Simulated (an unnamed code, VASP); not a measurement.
**Two plane-wave programs on TiAl**

INCAR

```
PREC = Accurate
ENCUT = 600
EDIFF = 1E-6
ISMEAR = 0
SIGMA = 0.1
LREAL = F
LASPH = T
NELM = 60
ALGO = Fast
ISIF = 3
LWAVE = F
LCHARG = F
GGA = PE
IBRION = 2
NSW = 90
EDIFFG = -0.04
```

The input KPOINTS:

```
regular mesh
0
Gamma
  6 6 4
```

Contents of POSCAR:

```
TiAl
1.0
    2.4728453500      0.0000000000      0.0000000000
   -1.2364226700      2.1415468900      0.0000000000
    0.0000000000      0.0000000000      5.4717058500
Ti Al
1 1
Direct
    0.0000000000      0.0000000000      0.0000000000
    0.0000000000      0.0000000000      0.5000000000
```

Input for the unnamed code:

```yaml
crystal:
  lattice:
    - [2.47284535, 0.0, 0.0]
    - [-1.23642267, 2.14154689, 0.0]
    - [0.0, 0.0, 5.47170585]
  atoms:
    - { symbol: Ti, position: [0.0, 0.0, 0.0] }
    - { symbol: Al, position: [0.0, 0.0, 0.5] }
basis:
  ecutwfc: 420
kpoints:
  mp_grid: { grid: [6, 6, 4] }
hamiltonian:
  xc: pbe
scf:
  occupations: { method: gaussian, width: 0.1 }
  lower_state_search: "off"
output:
  forces: true
  stress: true
  eigenvalues: true
relax:
  adjacent_minimum: "off"
  f_tol: 0.04
  max_steps: 70
  cell: { stress_tol: 0.4 }
```

Alike in both runs: task relaxation of cell and atoms; functional PBE; k mesh 6 × 6 × 4; occupations gaussian, width 0.1 eV; no spin polarisation.

|  | VASP | unnamed code |
| --- | --- | --- |
| version | VASP 6.6.1 | unnamed code |
| potentials or method | VASP PAW PBE potentials, release 64 (Ti_sv, Al), cutoff 600 eV | scalar-relativistic, plane waves, PAW |
| valence electrons in the cell | 15 | 15 |

```tsv
	VASP	unnamed code	unnamed code less VASP
gap on the k mesh at the Fermi level, each at its own relaxed structure (eV)	none	none	-
relaxed volume (Å³/atom)	18.27	18.26	-0.006
relaxed cell length with the largest relative difference (Å)	2.809	2.808	-0.0006
```

A gap of «none» marks a metal or a gap that the smearing closes.

The k mesh is coarse, so the values compare programs but aren't converged. Noted on VASP's run: the volume moved by over 15 %.

Run times:

- unnamed code: 9.8 s of wall time on 1 thread of an Intel Xeon at 2.7 GHz, started by `dft run input.yaml --threads 1 --pin off --max-ram 2560MiB --backend cpu --events-out ev --progress --plain --runs-dir out`.

Each run was timed once on a shared host, so it is rough. The unnamed code's time covers its whole relaxation, of 8 steps. The unnamed code was a development build. These times show the scale of the cost.
